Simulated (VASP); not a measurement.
# InP in VASP: further runs

The runs below take InP through single point, with PBE+D3(BJ).

All numbers are computed with VASP 6.6.1; they aren't measurements. Logs are shortened: lines on timing, memory, paths and dates and some standing lists are left out, and cuts for length are marked.

### Step 1. The cell of the first run

The cell holds a slab with vacuum, 2 atoms: a = 4.075 Å, b = 4.075 Å, c = 28.000 Å, α = 90.00°, β = 90.00°, γ = 120.00°.

### Step 2. Single point, PBE+D3(BJ)

File INCAR:

```
ALGO = Normal
DIPOL = 0.5 0.5 0.500
EDIFF = 1E-6
ENCUT = 400
GGA = PE
GGA_COMPAT = F
IDIPOL = 3
ISIF = 2
ISMEAR = 0
IVDW = 12
LASPH = T
LCHARG = T
LDIPOL = T
LELF = T
LREAL = F
LVACPOTAV = T
LVHAR = T
LWAVE = F
NBANDS = 16
NELM = 120
NELMDL = -8
PREC = Accurate
SIGMA = 0.02
```

File KPOINTS:

```
k-points
0
Gamma
  9 9 1
```

File POSCAR:

```
InP
1.0
    4.0750000000      0.0000000000      0.0000000000
   -2.0375000000      3.5290535204      0.0000000000
    0.0000000000      0.0000000000     28.0000000000
In P
1 1
Direct
    0.3333333333      0.6666666667      0.5025535714
    0.6666666667      0.3333333333      0.4974464286
```

Potentials or basis: VASP PAW PBE potentials, release 64 (In_d, P).

Run with:

```console
$ cat potpaw_PBE.64/In_d/POTCAR potpaw_PBE.64/P/POTCAR > POTCAR
$ mpirun -np 1 vasp_std > vasp.out
```

OUTCAR:

```text
EDIFF = 1E-6
   ENCUT = 400
   GGA = PE
   ISIF = 2
   ISMEAR = 0
   IVDW = 12
   LASPH = T
   LREAL = F
   NELM = 120
   NELMDL = -8
   PREC = Accurate
 IVDW          = 12

 ion  position               nearest neighbor table
   1  0.333  0.667  0.503-   2 2.36   2 2.36   2 2.36
   2  0.667  0.333  0.497-   1 2.36   1 2.36   1 2.36

  LATTYP: Found a hexagonal cell.
 ALAT       =     4.0750000000
 C/A-ratio  =     6.8711656442

  Lattice vectors:

 A1 = (   4.0750000000,   0.0000000000,   0.0000000000)
 A2 = (  -2.0375000000,   3.5290535204,   0.0000000000)
 A3 = (   0.0000000000,   0.0000000000,  28.0000000000)

Analysis of symmetry for initial positions (statically):
=====================================================================
 Subroutine PRICEL returns:
 Original cell was already a primitive cell.

 Routine SETGRP: Setting up the symmetry group for a
 hexagonal supercell.

 Subroutine GETGRP returns: Found  6 space group operations
 (whereof  6 operations were pure point group operations)
 out of a pool of 24 trial point group operations.

The static configuration has the point symmetry C_3v.

Analysis of symmetry for dynamics (positions and initial velocities):
=====================================================================
 Subroutine PRICEL returns:
 Original cell was already a primitive cell.

 Routine SETGRP: Setting up the symmetry group for a
 hexagonal supercell.

 Subroutine GETGRP returns: Found  6 space group operations
 (whereof  6 operations were pure point group operations)
 out of a pool of 24 trial point group operations.

The dynamic configuration has the point symmetry C_3v.

 Subroutine INISYM returns: Found  6 space group operations
 (whereof  6 operations are pure point group operations),
 and found     1 'primitive' translations

----------------------------------------------------------------------------------------

                                     Primitive cell

  volume of cell :     402.6650

  direct lattice vectors                    reciprocal lattice vectors
     4.075000000  0.000000000  0.000000000     0.245398773  0.141681048  0.000000000
    -2.037500000  3.529053520  0.000000000     0.000000000  0.283362095  0.000000000
     0.000000000  0.000000000 28.000000000     0.000000000  0.000000000  0.035714286

  length of vectors
     4.075000000  4.075000000 28.000000000     0.283362095  0.283362095  0.035714286

  position of ions in fractional coordinates (direct lattice)
     0.333333333  0.666666667  0.502553571
     0.666666667  0.333333333  0.497446429

  ion indices of the primitive-cell ions
   primitive index   ion index
                 1           1
                 2           2

----------------------------------------------------------------------------------------

 KPOINTS: k-points

Automatic generation of k-mesh.
 Grid dimensions read from file:
 generate k-points for:    9    9    1

 Generating k-lattice:

  Cartesian coordinates                     Fractional coordinates (reciprocal lattice)
     0.027266530  0.015742339  0.000000000     0.111111111  0.000000000  0.000000000
     0.000000000  0.031484677  0.000000000     0.000000000  0.111111111  0.000000000
     0.000000000  0.000000000  0.035714286     0.000000000  0.000000000  1.000000000

  Length of vectors
     0.031484677  0.031484677  0.035714286

  Shift w.r.t. Gamma in fractional coordinates (k-lattice)
     0.000000000  0.000000000  0.000000000

 Subroutine IBZKPT returns following result:
 ===========================================

 Found     12 irreducible k-points:

 Following reciprocal coordinates:
            Coordinates               Weight
  0.000000  0.000000  0.000000      1.000000
  0.111111  0.000000  0.000000      6.000000
  0.222222  0.000000  0.000000      6.000000
  0.333333  0.000000  0.000000      6.000000
  0.444444  0.000000  0.000000      6.000000
  0.111111  0.111111  0.000000      6.000000
  0.222222  0.111111  0.000000     12.000000
  0.333333  0.111111  0.000000     12.000000
  0.444444  0.111111  0.000000      6.000000
  0.222222  0.222222  0.000000      6.000000
  0.333333  0.222222  0.000000     12.000000
  0.333333  0.333333  0.000000      2.000000
   k-points           NKPTS =     12   k-points in BZ     NKDIM =     12   number of bands    NBANDS=     16
   number of dos      NEDOS =    301   number of ions     NIONS =      2
   total plane-waves  NPLWV = 150528
   dimension x,y,z NGX =    28 NGY =   28 NGZ =  192
   dimension x,y,z NGXF=    56 NGYF=   56 NGZF=  384
   ions per type =               1   1
   NGX,Y,Z   is equivalent  to a cutoff of  11.42, 11.42, 11.40 a.u.
   NGXF,Y,Z  is equivalent  to a cutoff of  22.85, 22.85, 22.80 a.u.
 SYSTEM =  unknown system
   PREC   = accura    normal or accurate (medium, high low for compatibility)
   ISTART =      0    job   : 0-new  1-cont  2-samecut
   ICHARG =      2    charge: 1-file 2-atom 10-const
   ISPIN  =      1    spin polarized calculation?
   LNONCOLLINEAR =      F non collinear calculations
   LSORBIT =      F    spin-orbit coupling
   LASPH  =      T    aspherical Exc in radial PAW
   ENCUT  =  400.0 eV  29.40 Ry    5.42 a.u.   6.65  6.65 45.66*2*pi/ulx,y,z
   NELM   =    120;   NELMIN=  2; NELMDL= -8     # of ELM steps
   EDIFF  = 0.1E-05   stopping-criterion for ELM
   LREAL  =      F    real-space projection
   EDIFFG = 0.1E-04   stopping-criterion for IOM
   NSW    =      0    number of steps for IOM
   IBRION =     -1    ionic relax: 0-MD 1-quasi-New 2-CG
   NFREE  =      0    steps in history (QN), initial steepest desc. (CG)
   ISIF   =      2    stress and relaxation
   ISYM   =      2    0-nonsym 1-usesym 2-fastsym
   POTIM  = 0.5000    time-step for ionic-motion
   TEBEG  =    0.0;   TEEND  =   0.0 temperature during run
   PSTRESS=    0.0 pullay stress
   NELECT =      18.0000    total number of electrons
   NUPDOWN=      -1.0000    fix difference up-down
   EMIN   =  10.00;   EMAX   =-10.00  energy-range for DOS
   EFERMI =   0.00;   METHOD = LEGACY
   ISMEAR =     0;   SIGMA  =   0.02  broadening in eV -4-tet -1-fermi 0-gaus
   EFERMI_NEDOS =   21; number of points for ismear=-14 and -15
   IALGO  =     38    algorithm
   IMIX   =      4    mixing-type and parameters
     AMIX     =   0.40;   BMIX     =  1.00
     AMIX_MAG =   1.60;   BMIX_MAG =  1.00
  volume/ion in A,a.u.               =     201.33      1358.66
  Fermi-wavevector in a.u.,A,eV,Ry     =   0.581011  1.097952  4.592970  0.337574
  Thomas-Fermi vector in A             =   1.625347
   LORBIT       =      0    0 simple, 1 ext, 2 COOP (PROOUT), +10 PAW based schemes
   GGA     = PE    functional components
   LHFCALC =     F    Hartree Fock is set to
   AEXX    =    0.0000 exact exchange contribution
   IVDW    =    12    specifies the selected vdW correction
   LEPSILON=     F    determine dielectric tensor
   LRPA    =     F    only Hartree local field effects (RPA)
 non-spin polarized calculation
 Gauss-broadening in eV      SIGMA  =   0.02
  energy-cutoff  :      400.00
  volume of cell :      402.67
 maximum number of plane-waves:      7365
 NGX is ok and might be reduce to    28
   NGX = 13   NGY = 13   NGZ = 91

 dipolmoment           0.000000      0.000000      0.000001 electrons x Angstroem

 number of electron      17.9999990 magnetization

 dipolmoment           0.000000      0.000000     -0.026072 electrons x Angstroem

 Free energy of the ion-electron system (eV)
  ---------------------------------------------------
  ext. energy  EPLUGINS =         0.00000000
  ---------------------------------------------------
  free energy    TOTEN  =        -7.34017049 eV

  energy without entropy =       -7.34017049  energy(sigma->0) =       -7.34017049

 E-fermi :  -3.7385     XC(G=0):  -1.5936

 val. band max:       -3.8478620375   @ k =   0.3333   0.3333   0.0000
 cond. band min:      -2.4869864921   @ k =   0.0000   0.0000   0.0000
 fundamental gap:      1.3608755454
 Fermi energy:        -3.7384507442

 k-point     1 :       0.0000    0.0000    0.0000
  band No.  band energies     occupation
      1     -18.3129      2.00000
      2     -18.1379      2.00000
      3     -18.1379      2.00000
      4     -17.9250      2.00000
      5     -17.9250      2.00000
      6     -14.4392      2.00000
[... 8 lines left out ...]
     15       1.1793      0.00000
     16       1.5965      0.00000

 k-point     2 :       0.1111    0.0000    0.0000
  band No.  band energies     occupation
      1     -18.3076      2.00000
      2     -18.1333      2.00000
      3     -18.1238      2.00000
      4     -17.9301      2.00000
      5     -17.9259      2.00000
      6     -14.3291      2.00000
[... 8 lines left out ...]
     15       1.5985      0.00000
     16       1.6993      0.00000

 k-point     3 :       0.2222    0.0000    0.0000
  band No.  band energies     occupation
      1     -18.3043      2.00000
      2     -18.1128      2.00000
      3     -18.0878      2.00000
      4     -17.9430      2.00000
      5     -17.9281      2.00000
      6     -14.0051      2.00000
[... 8 lines left out ...]
     15       1.9650      0.00000
     16       2.3704      0.00000

 k-point     4 :       0.3333    0.0000    0.0000
  band No.  band energies     occupation
      1     -18.3133      2.00000
      2     -18.0789      2.00000
      3     -18.0466      2.00000
      4     -17.9573      2.00000
      5     -17.9301      2.00000
      6     -13.5130      2.00000
[... 8 lines left out ...]
     15       3.0132      0.00000
     16       3.1551      0.00000
[... 96 lines left out ...]
 k-point    10 :       0.2222    0.2222    0.0000
  band No.  band energies     occupation
      1     -18.2928      2.00000
      2     -18.0926      2.00000
      3     -18.0280      2.00000
      4     -17.9586      2.00000
      5     -17.9360      2.00000
      6     -13.2390      2.00000
[... 8 lines left out ...]
     15       2.9600      0.00000
     16       3.2041      0.00000

 k-point    11 :       0.3333    0.2222    0.0000
  band No.  band energies     occupation
      1     -18.2867      2.00000
      2     -18.0732      2.00000
      3     -18.0239      2.00000
      4     -17.9623      2.00000
      5     -17.9404      2.00000
      6     -12.8254      2.00000
[... 8 lines left out ...]
     15       3.9054      0.00000
     16       4.0701      0.00000

 k-point    12 :       0.3333    0.3333    0.0000
  band No.  band energies     occupation
      1     -18.2738      2.00000
      2     -18.0715      2.00000
      3     -18.0293      2.00000
      4     -17.9603      2.00000
      5     -17.9457      2.00000
      6     -12.6574      2.00000
[... 8 lines left out ...]
     15       4.4054      0.00000
     16       4.4567      0.00000

------------------------ aborting loop because EDIFF is reached ----------------------------------------

 Edisp (eV)   -0.27962

 E8    (eV) :    -0.1322

  FORCE on cell =-STRESS in cart. coord.  units (eV):
  Direction    XX          YY          ZZ          XY          YZ          ZX
  --------------------------------------------------------------------------------------
  -------------------------------------------------------------------------------------
  Total       3.74345     3.74345     0.01150     0.00000     0.00000     0.00000
  in kB      14.89493    14.89493     0.04575     0.00000     0.00000     0.00000
  external pressure =        9.95 kB  Pullay stress =        0.00 kB

 VOLUME and BASIS-vectors are now :
 -----------------------------------------------------------------------------
  energy-cutoff  :      400.00
  volume of cell :      402.67
      direct lattice vectors                 reciprocal lattice vectors
     4.075000000  0.000000000  0.000000000     0.245398773  0.141681048  0.000000000
    -2.037500000  3.529053520  0.000000000     0.000000000  0.283362095  0.000000000
     0.000000000  0.000000000 28.000000000     0.000000000  0.000000000  0.035714286

 POSITION                                       TOTAL-FORCE (eV/Angst)
 -----------------------------------------------------------------------------------
     -0.00000      2.35270     14.07150        -0.000000     -0.000000      0.203349
      2.03750      1.17635     13.92850         0.000000      0.000000     -0.203349
 -----------------------------------------------------------------------------------
    total drift:                                0.000000     -0.000000     -0.000191

  FREE ENERGIE OF THE ION-ELECTRON SYSTEM (eV)
  ---------------------------------------------------
  free  energy   TOTEN  =        -7.6197873183 eV

  energy  without entropy=       -7.6197873183  energy(sigma->0) =       -7.61978732

 vacuum level on the upper side and lower side of the slab         1.082         1.410
```

Wall time 2 min (1 thread of Intel Xeon (Emerald Rapids), shared host); peak memory 0.41 GiB.

Results:

```yaml
Free_energy: -7.6198 eV
Largest_force: 0.203 eV/Å
Band_gap_on_the_k_mesh: 1.36 eV (least direct gap 1.69 eV)
Dispersion_energy_per_atom: -0.140 eV
```

Forces in eV/Å, atoms in the order of the input:
```
In   0.000  0.000  0.203
P    0.000  0.000 -0.203
```

Caveat: spin-orbit coupling is left out, which moves the levels of the heavy elements.

[end of part 1 of 2]
